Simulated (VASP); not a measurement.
K, 1 atom in the cell. The structure is cubic, space group Fm-3m (No. 225). Conventional cell: a = 6.343 Å, b = 6.343 Å, c = 6.343 Å, α = 90.00°, β = 90.00°, γ = 90.00°. K (site symmetry m-3m) has 12 K at 4.49 Å within 5.9 Å. This isn't the form of K at room conditions, which is bcc.

| Property | Result |
| --- | --- |
| Program | VASP 6.6.1 |
| Task | single point |
| Functional | LDA |
| Potentials or basis | VASP PAW LDA potentials, release 64 (K_sv) |
| Cutoff | 500 eV |
| k mesh | 5 × 5 × 5 |
| Occupations | fermi-dirac, width 0.1 eV |
| Spin | no spin polarisation |
| Dipole correction | no |
| Further INCAR settings | ALGO = Normal; EDIFF = 1e-06; NBANDS = 10 |

Potentials or basis: VASP PAW LDA potentials, release 64 (K_sv).

Run with:

```bash
$ cat potpaw_LDA.64/K_sv/POTCAR > POTCAR
$ mpirun -np 1 vasp_std > vasp.out
```

Hardware: 1 thread of AMD EPYC 7R13 Processor (Zen 3), with other jobs on the host.

Problem. Estimate the wall time of this run.

Solution. Run time: 11 s on 1 thread of AMD EPYC 7R13 Processor (Zen 3) (shared host), peak memory 0.13 GiB. Counts: scf iterations 10, k points 10.
